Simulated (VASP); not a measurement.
A run of VASP 6.6.1 is set up as follows.

Contents of INCAR:

```
PREC     = Accurate       # precision mode
ENCUT    = 500            # plane-wave cutoff, eV
EDIFF    = 1E-6           # SCF threshold, eV
ISMEAR   = 0              # smearing method
SIGMA    = 0.1            # smearing width, eV
LREAL    = False          # projectors in reciprocal space
LASPH    = True           # aspherical terms in the spheres
NELM     = 120            # most SCF steps
ALGO     = Normal         # electronic algorithm
ISIF     = 2              # what is computed and relaxed
LWAVE    = False          # write WAVECAR
LCHARG   = True           # write CHGCAR
GGA      = PE             # functional
LELF     = True           # ELF
LVHAR    = True         
NBANDS   = 17             # bands
GGA_COMPAT= False
```

The input KPOINTS:

```
Automatic mesh
0
Gamma
  12 12 10
```

The input POSCAR:

```
Si3Te
1.0
    4.9699412880      0.0000000000      0.0000000000
   -2.4849706440      4.3040954107      0.0000000000
    0.0000000000      0.0000000000      5.4114616207
Si Te
3 1
Direct
    0.0000000000      0.0000000000      0.5000000000
    0.3333333333      0.6666666667      0.0000000000
    0.6666666667      0.3333333333      0.0000000000
    0.0000000000      0.0000000000      0.0000000000
```

Potentials or basis: VASP PAW PBE potentials, release 64 (Si, Te).

Run with:

```bash
$ cat potpaw_PBE.64/Si/POTCAR potpaw_PBE.64/Te/POTCAR > POTCAR
$ mpirun -np 1 vasp_std > vasp.out
```

(1) What does it give for the band gap on the k mesh?

(2) Estimate the pressure.

Answers

(1) zero (bands 9 and 10 overlap by 1.85 eV).

(2) 0.0 GPa.

Caveat: spin-orbit coupling is left out, which moves the levels of the heavy elements.

Timing: the PBE single point behind this (4 atoms in its input) took 2.4 min (wall time) on one MPI rank of Intel Xeon (Emerald Rapids). The host was shared with other jobs, which can slow a run.
